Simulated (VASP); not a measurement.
# AlIn3N2 (P-4m2) in VASP: notebook

AlIn3N2 is run at these levels: PBE; tasks: single point.

Everything below comes from runs of VASP 6.6.1. Logs are shortened: lines on timing, memory, paths and dates and some standing lists are left out, and cuts for length are marked.

## (1) The cell of the first run

The structure is tetragonal, space group P-4m2 (No. 115). The conventional cell has a = 4.179 Å, b = 4.179 Å, c = 6.778 Å, α = 90.00°, β = 90.00°, γ = 90.00°. Within 2.8 Å of Al (site symmetry -4m2) lie 4 N at 2.12 Å. In (site symmetry -4m2) has 6 In at 2.96 to 3.39 Å and 4 N at 3.67 Å within 3.9 Å. Within 3.9 Å of In (site symmetry -4m2) lie 4 In at 2.96 Å and 2 Al at 3.39 Å and 4 N at 3.67 Å. In (site symmetry -4m2) has 4 N at 2.12 Å within 2.8 Å. Within 2.8 Å of N (site symmetry 2mm) lie 2 Al at 2.12 Å and 2 In at 2.12 Å.

The cell was generated, and may not be a known phase.

## (2) Single point, PBE

File INCAR:

```
  ALGO = Normal
  EDIFF = 1E-6
  ENCUT = 600
  GGA = PE
  GGA_COMPAT = False
  ISIF = 2
  ISMEAR = 0
  LASPH = True
  LCHARG = False
  LREAL = False
  LWAVE = False
  NBANDS = 35
  NELM = 120
  PREC = Accurate
  SIGMA = 0.15
```

File KPOINTS:

```
k-points
0
Gamma
  3 3 2
```

File POSCAR:

```
AlIn3N2
1.0
    4.1791086934      0.0000000000      0.0000000000
    0.0000000000      4.1791086934      0.0000000000
    0.0000000000      0.0000000000      6.7783995330
Al In N
1 3 2
Direct
    0.0000000000      0.0000000000      0.5000000000
    0.5000000000      0.5000000000      0.0000000000
    0.0000000000      0.0000000000      0.0000000000
    0.5000000000      0.5000000000      0.5000000000
    0.0000000000      0.5000000000      0.4442634423
    0.5000000000      0.0000000000      0.5557365577
```

Potentials or basis: VASP PAW PBE potentials, release 64 (Al, In_d, N).

Run with:

```
$ cat potpaw_PBE.64/Al/POTCAR potpaw_PBE.64/In_d/POTCAR potpaw_PBE.64/N/POTCAR > POTCAR
$ mpirun -np 1 vasp_std > vasp.out
```

OUTCAR:

```text
EDIFF = 1E-6
   ENCUT = 600
   GGA = PE
   ISIF = 2
   ISMEAR = 0
   LASPH = True
   LREAL = False
   NELM = 120
   PREC = Accurate

 ion  position               nearest neighbor table
   1  0.000  0.000  0.500-   5 2.12   6 2.12   5 2.12   6 2.12   4 2.96   4 2.96   4 2.96   4 2.96
                             3 3.39   3 3.39
   2  0.500  0.500  0.000-   3 2.96   3 2.96   3 2.96   3 2.96   4 3.39   4 3.39
   3  0.000  0.000  0.000-   2 2.96   2 2.96   2 2.96   2 2.96   1 3.39   1 3.39
   4  0.500  0.500  0.500-   5 2.12   6 2.12   6 2.12   5 2.12   1 2.96   1 2.96   1 2.96   1 2.96
                             2 3.39   2 3.39
   5  0.000  0.500  0.444-   1 2.12   4 2.12   1 2.12   4 2.12
   6  0.500  0.000  0.556-   1 2.12   4 2.12   4 2.12   1 2.12

  LATTYP: Found a simple tetragonal cell.
 ALAT       =     4.1791086934
 C/A-ratio  =     1.6219725378

  Lattice vectors:

 A1 = (   4.1791086934,   0.0000000000,   0.0000000000)
 A2 = (   0.0000000000,   4.1791086934,   0.0000000000)
 A3 = (   0.0000000000,   0.0000000000,   6.7783995330)

Analysis of symmetry for initial positions (statically):
=====================================================================
 Subroutine PRICEL returns:
 Original cell was already a primitive cell.

 Routine SETGRP: Setting up the symmetry group for a
 simple tetragonal supercell.

 Subroutine GETGRP returns: Found  8 space group operations
 (whereof  8 operations were pure point group operations)
 out of a pool of 16 trial point group operations.

The static configuration has the point symmetry D_2d.

Analysis of symmetry for dynamics (positions and initial velocities):
=====================================================================
 Subroutine PRICEL returns:
 Original cell was already a primitive cell.

 Routine SETGRP: Setting up the symmetry group for a
 simple tetragonal supercell.

 Subroutine GETGRP returns: Found  8 space group operations
 (whereof  8 operations were pure point group operations)
 out of a pool of 16 trial point group operations.

The dynamic configuration has the point symmetry D_2d.

 Subroutine INISYM returns: Found  8 space group operations
 (whereof  8 operations are pure point group operations),
 and found     1 'primitive' translations

----------------------------------------------------------------------------------------

                                     Primitive cell

  volume of cell :     118.3844

  direct lattice vectors                    reciprocal lattice vectors
     4.179108693  0.000000000  0.000000000     0.239285473  0.000000000  0.000000000
     0.000000000  4.179108693  0.000000000     0.000000000  0.239285473  0.000000000
     0.000000000  0.000000000  6.778399533     0.000000000  0.000000000  0.147527450

  length of vectors
     4.179108693  4.179108693  6.778399533     0.239285473  0.239285473  0.147527450

  position of ions in fractional coordinates (direct lattice)
     0.000000000  0.000000000  0.500000000
     0.500000000  0.500000000  0.000000000
     0.000000000  0.000000000  0.000000000
     0.500000000  0.500000000  0.500000000
     0.000000000  0.500000000  0.444263442
     0.500000000  0.000000000  0.555736558

  ion indices of the primitive-cell ions
   primitive index   ion index
                 1           1
                 2           2
                 3           3
                 4           4
                 5           5
                 6           6

----------------------------------------------------------------------------------------

 KPOINTS: k-points

Automatic generation of k-mesh.
 Grid dimensions read from file:
 generate k-points for:    3    3    2

 Generating k-lattice:

  Cartesian coordinates                     Fractional coordinates (reciprocal lattice)
     0.079761824  0.000000000  0.000000000     0.333333333  0.000000000  0.000000000
     0.000000000  0.079761824  0.000000000     0.000000000  0.333333333  0.000000000
     0.000000000  0.000000000  0.073763725     0.000000000  0.000000000  0.500000000

  Length of vectors
     0.079761824  0.079761824  0.073763725

  Shift w.r.t. Gamma in fractional coordinates (k-lattice)
     0.000000000  0.000000000  0.000000000

 Subroutine IBZKPT returns following result:
 ===========================================

 Found      6 irreducible k-points:

 Following reciprocal coordinates:
            Coordinates               Weight
  0.000000  0.000000  0.000000      1.000000
  0.333333  0.000000  0.000000      4.000000
  0.333333  0.333333  0.000000      4.000000
  0.000000  0.000000  0.500000      1.000000
  0.333333  0.000000  0.500000      4.000000
  0.333333  0.333333  0.500000      4.000000
   k-points           NKPTS =      6   k-points in BZ     NKDIM =      6   number of bands    NBANDS=     35
   number of dos      NEDOS =    301   number of ions     NIONS =      6
   total plane-waves  NPLWV =  69984
   dimension x,y,z NGX =    36 NGY =   36 NGZ =   54
   dimension x,y,z NGXF=    72 NGYF=   72 NGZF=  108
   ions per type =               1   3   2
   NGX,Y,Z   is equivalent  to a cutoff of  14.32, 14.32, 13.24 a.u.
   NGXF,Y,Z  is equivalent  to a cutoff of  28.64, 28.64, 26.49 a.u.
 SYSTEM =  unknown system
   PREC   = accura    normal or accurate (medium, high low for compatibility)
   ISTART =      0    job   : 0-new  1-cont  2-samecut
   ICHARG =      2    charge: 1-file 2-atom 10-const
   ISPIN  =      1    spin polarized calculation?
   LNONCOLLINEAR =      F non collinear calculations
   LSORBIT =      F    spin-orbit coupling
   LASPH  =      T    aspherical Exc in radial PAW
   ENCUT  =  600.0 eV  44.10 Ry    6.64 a.u.   8.35  8.35 13.54*2*pi/ulx,y,z
   NELM   =    120;   NELMIN=  2; NELMDL= -5     # of ELM steps
   EDIFF  = 0.1E-05   stopping-criterion for ELM
   LREAL  =      F    real-space projection
   EDIFFG = 0.1E-04   stopping-criterion for IOM
   NSW    =      0    number of steps for IOM
   IBRION =     -1    ionic relax: 0-MD 1-quasi-New 2-CG
   NFREE  =      0    steps in history (QN), initial steepest desc. (CG)
   ISIF   =      2    stress and relaxation
   ISYM   =      2    0-nonsym 1-usesym 2-fastsym
   POTIM  = 0.5000    time-step for ionic-motion
   TEBEG  =    0.0;   TEEND  =   0.0 temperature during run
   PSTRESS=    0.0 pullay stress
   NELECT =      52.0000    total number of electrons
   NUPDOWN=      -1.0000    fix difference up-down
   EMIN   =  10.00;   EMAX   =-10.00  energy-range for DOS
   EFERMI =   0.00;   METHOD = LEGACY
   ISMEAR =     0;   SIGMA  =   0.15  broadening in eV -4-tet -1-fermi 0-gaus
   EFERMI_NEDOS =   21; number of points for ismear=-14 and -15
   IALGO  =     38    algorithm
   IMIX   =      4    mixing-type and parameters
     AMIX     =   0.40;   BMIX     =  1.00
     AMIX_MAG =   1.60;   BMIX_MAG =  1.00
  volume/ion in A,a.u.               =      19.73       133.15
  Fermi-wavevector in a.u.,A,eV,Ry     =   1.244451  2.351671 21.070773  1.548658
  Thomas-Fermi vector in A             =   2.378717
   LORBIT       =      0    0 simple, 1 ext, 2 COOP (PROOUT), +10 PAW based schemes
   GGA     = PE    functional components
   LHFCALC =     F    Hartree Fock is set to
   AEXX    =    0.0000 exact exchange contribution
   IVDW    =     0    specifies the selected vdW correction
   LEPSILON=     F    determine dielectric tensor
   LRPA    =     F    only Hartree local field effects (RPA)
 non-spin polarized calculation
 Gauss-broadening in eV      SIGMA  =   0.15
  energy-cutoff  :      600.00
  volume of cell :      118.38
 maximum number of plane-waves:      4004
 NGX is ok and might be reduce to    36

 number of electron      52.0000019 magnetization

 Free energy of the ion-electron system (eV)
  ---------------------------------------------------
  ext. energy  EPLUGINS =         0.00000000
  ---------------------------------------------------
  free energy    TOTEN  =       -26.14992723 eV

  energy without entropy =      -26.09541167  energy(sigma->0) =      -26.12266945

 E-fermi :   6.7212     XC(G=0):  -9.9162

 val. band max:        6.4277420140   @ k =   0.0000   0.0000   0.5000
 cond. band min:       6.7333308819   @ k =   0.0000   0.0000   0.5000
 fundamental gap:      0.3055888679
 Fermi energy:         6.7212455926

 k-point     1 :       0.0000    0.0000    0.0000
  band No.  band energies     occupation
      1      -9.7356      2.00000
      2      -9.4817      2.00000
      3      -9.0614      2.00000
      4      -8.8013      2.00000
      5      -8.7850      2.00000
      6      -8.6016      2.00000
[... 27 lines left out ...]
     34      12.9276      0.00000
     35      13.0207      0.00000

 k-point     2 :       0.3333    0.0000    0.0000
  band No.  band energies     occupation
      1      -9.5374      2.00000
      2      -8.8983      2.00000
      3      -8.8136      2.00000
      4      -8.6679      2.00000
      5      -8.6278      2.00000
      6      -8.5576      2.00000
[... 27 lines left out ...]
     34      12.5421      0.00000
     35      13.1592      0.00000

 k-point     3 :       0.3333    0.3333    0.0000
  band No.  band energies     occupation
      1      -8.8759      2.00000
      2      -8.8743      2.00000
      3      -8.8058      2.00000
      4      -8.6731      2.00000
      5      -8.6274      2.00000
      6      -8.5788      2.00000
[... 27 lines left out ...]
     34      13.1606      0.00000
     35      14.0438      0.00000

 k-point     4 :       0.0000    0.0000    0.5000
  band No.  band energies     occupation
      1      -9.7315      2.00000
      2      -9.4818      2.00000
      3      -9.0613      2.00000
      4      -8.8021      2.00000
      5      -8.7740      2.00000
      6      -8.5987      2.00000
[... 27 lines left out ...]
     34      13.0517      0.00000
     35      14.1416      0.00000

 k-point     5 :       0.3333    0.0000    0.5000
  band No.  band energies     occupation
      1      -9.5374      2.00000
      2      -8.8956      2.00000
      3      -8.8136      2.00000
      4      -8.6525      2.00000
      5      -8.6278      2.00000
      6      -8.5528      2.00000
[... 27 lines left out ...]
     34      12.1327      0.00000
     35      12.8893      0.00000

 k-point     6 :       0.3333    0.3333    0.5000
  band No.  band energies     occupation
      1      -8.8829      2.00000
      2      -8.8681      2.00000
      3      -8.8004      2.00000
      4      -8.6732      2.00000
      5      -8.6287      2.00000
      6      -8.5681      2.00000
[... 27 lines left out ...]
     34      12.1222      0.00000
     35      12.5807      0.00000

------------------------ aborting loop because EDIFF is reached ----------------------------------------

  FORCE on cell =-STRESS in cart. coord.  units (eV):
  Direction    XX          YY          ZZ          XY          YZ          ZX
  --------------------------------------------------------------------------------------
  -------------------------------------------------------------------------------------
  Total       -0.1440933     -0.1440933      0.3930018      0.0000000      0.0000000      0.0000000
  in kB       -1.9501132     -1.9501132      5.3187622      0.0000000      0.0000000      0.0000000
  external PRESSURE =       0.4728453 kB  Pullay stress =       0.0000000 kB

 VOLUME and BASIS-vectors are now :
 -----------------------------------------------------------------------------
  energy-cutoff  :      600.00
  volume of cell :      118.38
      direct lattice vectors                 reciprocal lattice vectors
     4.179108693  0.000000000  0.000000000     0.239285473  0.000000000  0.000000000
     0.000000000  4.179108693  0.000000000     0.000000000  0.239285473  0.000000000
     0.000000000  0.000000000  6.778399533     0.000000000  0.000000000  0.147527450

 POSITION                                       TOTAL-FORCE (eV/Angst)
 -----------------------------------------------------------------------------------
      0.00000      0.00000      3.38920         0.000000      0.000000      0.000000
      2.08955      2.08955      0.00000         0.000000     -0.000000      0.000000
      0.00000      0.00000      0.00000         0.000000      0.000000      0.000000
      2.08955      2.08955      3.38920        -0.000000      0.000000      0.000000
      0.00000      2.08955      3.01140         0.000000      0.000000     -0.060931
      2.08955      0.00000      3.76700         0.000000      0.000000      0.060931
 -----------------------------------------------------------------------------------
    total drift:                                0.000000      0.000000      0.000000

  FREE ENERGIE OF THE ION-ELECTRON SYSTEM (eV)
  ---------------------------------------------------
  free  energy   TOTEN  =       -26.1499272328 eV

  energy  without entropy=      -26.0954116732  energy(sigma->0) =      -26.12266945
```

Run time: 40 s. Hardware: 1 thread of Intel Xeon 8481C, shared host; peak memory 0.25 GiB.

What came out:

```yaml
Free_energy: -26.1499 eV
Pressure: 0.0 GPa
Largest_force: 0.061 eV/Å
Band_gap_on_the_k_mesh: zero (bands 26 and 27 overlap by 0.73 eV)
```

Forces in eV/Å, atoms in the order of the input:
```
Al   0.000  0.000  0.000
In   0.000  0.000  0.000
In   0.000  0.000  0.000
In   0.000  0.000  0.000
N    0.000  0.000 -0.061
N    0.000  0.000  0.061
```

Stress tensor (GPa, compression positive):
```
-0.20  0.00  0.00
 0.00 -0.20  0.00
 0.00  0.00  0.53
```

Levels at points of the mesh, in eV from the Fermi level:
| k point | band 23 | band 24 | band 25 | band 26 | band 27 | band 28 | band 29 | band 30 |
| --- | --- | --- | --- | --- | --- | --- | --- | --- |
| (0.00, 0.00, 0.00) | -2.55 | -2.17 | -1.13 | 0.10 | 0.10 | 0.19 | 0.39 | 1.74 |
| (0.00, 0.00, 0.50) | -2.57 | -2.57 | -2.18 | -0.44 | -0.29 | 0.01 | 0.01 | 2.62 |

Caveat: the k points lie up to 0.50 Å⁻¹ apart, too coarse for converged energies and pressures of a metal; semilocal functionals underestimate gaps, and a narrow one can read as zero; spin-orbit coupling is left out, which moves the levels of the heavy elements.

## (3) Single point, PBE

This run uses another cell than the first one, of 16.97 Å³/atom.

File INCAR:

```
ALGO = Normal
EDIFF = 1E-6
ENCUT = 600
GGA = PE
GGA_COMPAT = F
ISIF = 2
ISMEAR = 0
LASPH = T
LCHARG = F
LREAL = F
LWAVE = F
NBANDS = 35
NELM = 120
PREC = Accurate
SIGMA = 0.15
```

KPOINTS is that of step 2.

File POSCAR:

```
AlIn3N2
1.0
    3.8076664998      0.0000000000      0.0000000000
    0.0000000000      3.8076664998      0.0000000000
    0.0000000000      0.0000000000      7.0247502666
Al In N
1 3 2
Direct
    0.5000000000      0.5000000000      0.0000000000
    0.5000000000      0.0000000000      0.3598509929
    0.0000000000      0.5000000000      0.6401490071
    0.0000000000      0.0000000000      0.0000000000
    0.5000000000      0.0000000000      0.6766797324
    0.0000000000      0.5000000000      0.3233202676
```

Potentials or basis: VASP PAW PBE potentials, release 64 (Al, In_d, N).

Run with:

```
$ cat potpaw_PBE.64/Al/POTCAR potpaw_PBE.64/In_d/POTCAR potpaw_PBE.64/N/POTCAR > POTCAR
$ mpirun -np 1 vasp_std > vasp.out
```

Run time: 28 s. Hardware: 1 thread of Intel Xeon 8481C, shared host; peak memory 0.22 GiB.

It converged, with:

- Free energy: -23.3889 eV
- Pressure: -0.1 GPa
- Largest force: 0.020 eV/Å
- Band gap on the k mesh: zero (bands 26 and 27 overlap by 0.68 eV)

Forces on the atoms (eV/Å):
```
Al   0.000  0.000  0.000
In   0.000  0.000  0.020
In   0.000  0.000 -0.020
In   0.000  0.000  0.000
N    0.000  0.000 -0.009
N    0.000  0.000  0.009
```

Stress tensor (GPa, compression positive):
```
 0.06  0.00  0.00
 0.00  0.06  0.00
 0.00  0.00 -0.42
```

Levels at points of the mesh, in eV from the Fermi level:
```tsv
k point	band 22	band 23	band 24	band 25	band 26	band 27	band 28	band 29
(0.00, 0.00, 0.00)	-2.68	-1.33	-1.33	-0.62	0.33	1.13	1.13	2.25
(0.00, 0.00, 0.50)	-2.39	-2.07	-1.74	-1.74	-0.22	1.18	1.18	2.30
```

Caveat: the k points lie up to 0.55 Å⁻¹ apart, too coarse for converged energies and pressures of a metal; semilocal functionals underestimate gaps, and a narrow one can read as zero; spin-orbit coupling is left out, which moves the levels of the heavy elements.

The gap in the log of VASP goes by the Fermi energy; the results here count the filled bands.